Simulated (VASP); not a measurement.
Set up this calculation in VASP 6.6.1, as the native input.

```yaml
Task: band structure
Functional: r2SCAN
Potentials_or_basis: VASP PAW PBE potentials, release 64 (W_sv, S)
Cutoff: 520 eV
k_mesh: 10 × 10 × 3
Occupations: gaussian, width 0.03 eV
Spin: non-collinear spin, zero start, spin-orbit coupling
Starting_moments: "[[0.0, 0.0, 0.0], [0.0, 0.0, 0.0], [0.0, 0.0, 0.0], [0.0, 0.0, 0.0], [0.0, 0.0, 0.0], [0.0, 0.0, 0.0]] μB"
Tolerance_level: standard
Purpose: bands
Route: KPOINTS_OPT
Further_INCAR_settings: ALGO = Normal; EDIFF = 1e-07; NBANDS = 104
```

The structure of WS2 lies in POSCAR:

```
WS2
1.0
    3.1800000000      0.0000000000      0.0000000000
   -1.5900000000      2.7539607840      0.0000000000
    0.0000000000      0.0000000000     12.5000000000
W S
2 4
Direct
    0.6666666667      0.3333333333      0.7500000000
    0.3333333333      0.6666666667      0.2500000000
    0.6666666667      0.3333333333      0.3750000000
    0.3333333333      0.6666666667      0.8750000000
    0.6666666667      0.3333333333      0.1250000000
    0.3333333333      0.6666666667      0.6250000000
```

One way to write it, as run:

INCAR

```
METAGGA = R2SCAN
LSORBIT = True
MAGMOM = 0 0 0 0 0 0 0 0 0 0 0 0 0 0 0 0 0 0
LORBIT = 11
ISMEAR = 0
SIGMA = 0.03
LWAVE = False
LCHARG = False
NBANDS = 104
PREC = Accurate
LASPH = True
LREAL = False
ALGO = Normal
EDIFF = 1E-7
NELM = 200
GGA_COMPAT = False
ENCUT = 520
EFERMI = MIDGAP
LMAXMIX = 4
LMIXTAU = True
KPAR = 8
```

KPOINTS

```
Automatic mesh
0
Gamma
  10 10 3
  0 0 0
```

KPOINTS_OPT

```
path GMKGALHA,LM,KH
32
line-mode
reciprocal
 0.0000000000  0.0000000000  0.0000000000  G
 0.5000000000  0.0000000000  0.0000000000  M

 0.5000000000  0.0000000000  0.0000000000  M
 0.3333333333  0.3333333333  0.0000000000  K

 0.3333333333  0.3333333333  0.0000000000  K
 0.0000000000  0.0000000000  0.0000000000  G

 0.0000000000  0.0000000000  0.0000000000  G
 0.0000000000  0.0000000000  0.5000000000  A

 0.0000000000  0.0000000000  0.5000000000  A
 0.5000000000  0.0000000000  0.5000000000  L

 0.5000000000  0.0000000000  0.5000000000  L
 0.3333333333  0.3333333333  0.5000000000  H

 0.3333333333  0.3333333333  0.5000000000  H
 0.0000000000  0.0000000000  0.5000000000  A

 0.5000000000  0.0000000000  0.5000000000  L
 0.5000000000  0.0000000000  0.0000000000  M

 0.3333333333  0.3333333333  0.0000000000  K
 0.3333333333  0.3333333333  0.5000000000  H
```

Potentials or basis: VASP PAW PBE potentials, release 64 (W_sv, S).

Run with:

```sh
$ cat potpaw_PBE.64/W_sv/POTCAR potpaw_PBE.64/S/POTCAR > POTCAR
$ mpirun -np 8 vasp_ncl > vasp.out
```

Results of the run:

```yaml
Pressure: 0.7 GPa
Largest_force: 0.068 eV/Å
Net_moment: 0.00 μB per cell
Valence_electrons_inside_the_program's_atomic_spheres: W 12.01; S 3.74
```

Caveat: the PAW data sets were made with another functional, which shifts forces and pressure a little.

It took 38 min on 8 MPI ranks on Intel(R) Xeon(R) Platinum 8559C (Emerald Rapids) (shared host), peak memory 1.1 GiB a rank.
